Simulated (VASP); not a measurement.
CuO:

```
CELL_PARAMETERS angstrom
2.55255 0.00000 0.00000
0.00000 2.55255 0.00000
0.00000 0.00000 2.55255
ATOMIC_POSITIONS crystal
Cu 0.00000 0.00000 0.00000
O 0.50000 0.50000 0.50000
```

Base run:

```yaml
Program: VASP 6.6.1
Functional: PBEsol
Potentials_or_basis: VASP PAW PBE potentials, release 64 (Cu, O)
Cutoff: 600 eV
k_mesh: 7 × 7 × 7
Occupations: gaussian, width 0.05 eV
Spin: no spin polarisation
Hubbard_terms: Cu d U = 4.0 eV
```

Its results: band gap on the k mesh zero (an odd number of electrons rules out a gap without spin polarisation); pressure 4.7 GPa.

The run is repeated on the same cell with these changes: spin from no spin polarisation to collinear spin; further incar settings from ALGO = Normal; EDIFF = 1e-06; NBANDS = 16 to ALGO = Normal; EDIFF = 1e-06; NBANDS = 20. What comes out?

Band gap on the k mesh zero (filled and empty bands overlap); pressure 7.4 GPa; net moment 1.00 μB per cell; site moments Cu +0.41; O +0.55 μB.

Caveats: the cell stands under pressure; the PAW data sets were made with another functional, which shifts forces and pressure a little; an odd number of electrons without spin polarisation forces a metal (at least some runs); a magnetic or distorted state may lie lower (at least some runs); U without spin polarisation on a metal has little footing (at least some runs); a cell with one magnetic atom can't hold antiferromagnetic order, which such compounds often take (at least some runs).

Time and hardware: of two timed runs behind this (PBEsol+U single point; inputs of 2 atoms), the shorter took 5.5 s of wall time and the longer 24 s, on one MPI rank of Intel Xeon 8481C. Launch command: `mpirun -np 1 vasp_std > vasp.out`. The hosts were shared with other jobs, which can slow a run.
